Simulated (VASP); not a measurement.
Set up this calculation in VASP 6.6.1, as the native input.

```yaml
Task: single point
Functional: PBE
Potentials_or_basis: VASP PAW PBE potentials, release 64 (W_sv, Ru_pv)
Cutoff: 520 eV
k_mesh: 12 × 8 × 1
Occupations: methfessel-paxton, width 0.1 eV
Spin: no spin polarisation
Dipole_correction: yes
Further_INCAR_settings: ALGO = Normal; EDIFF = 1e-06; NBANDS = 81
```

The structure of RuW9 (vh.c) lies in POSCAR:

```
RuW9
1.0
    1.8380611613      2.5994110585      0.0000000000
   -3.6761224225      2.5994110577      0.0000000000
    0.0000000000      0.0000000000     21.0045782262
W Ru
9 1
Direct
    0.0000000000      0.0000000000      0.2916296649
    0.5000000000      0.5000000000      0.2913927985
    0.5000000000      1.0000000000      0.3911994541
    1.0000000000      0.5000000000      0.3960156431
    0.5000000000      0.5000000000      0.5000015658
    0.5000000000      1.0000000000      0.6088030467
    0.0000000000      0.5000000000      0.6039873594
    0.0000000000      1.0000000000      0.7083732169
    0.5000000000      0.5000000000      0.7086100079
    0.0000000000      1.0000000000      0.5000016776
```

The input as run:

INCAR

```
SYSTEM = RuW9
ALGO = Normal
DIPOL = 0.5 0.5 0.500
EDIFF = 1E-6
ENCUT = 520
GGA = PE
IDIPOL = 3
ISIF = 2
ISMEAR = 1
LASPH = .True.
LCHARG = .True.
LDIPOL = .True.
LELF = .True.
LREAL = .False.
LVACPOTAV = .True.
LVHAR = .True.
LWAVE = .False.
NBANDS = 81
NELM = 100
PREC = Accurate
SIGMA = 0.1
```

KPOINTS

```
k-points
0
Gamma
  12 8 1
  0 0 0
```

Potentials or basis: VASP PAW PBE potentials, release 64 (W_sv, Ru_pv).

Launch:

```bash
$ cat potpaw_PBE.64/W_sv/POTCAR potpaw_PBE.64/Ru_pv/POTCAR > POTCAR
$ mpirun -np 1 vasp_std > vasp.out
```

Results of the run:

The largest force is 0.038 eV/Å and the band gap on the k mesh is zero (band 70 reaches 4.79 eV, above the bottom of band 71 at 3.13 eV).

Caveat: spin-orbit coupling is left out, which moves the levels of the heavy elements.

It took 17 min on 1 thread of Intel(R) Xeon(R) 6975P-C (Granite Rapids), with other jobs on the host, peak memory 0.75 GiB.
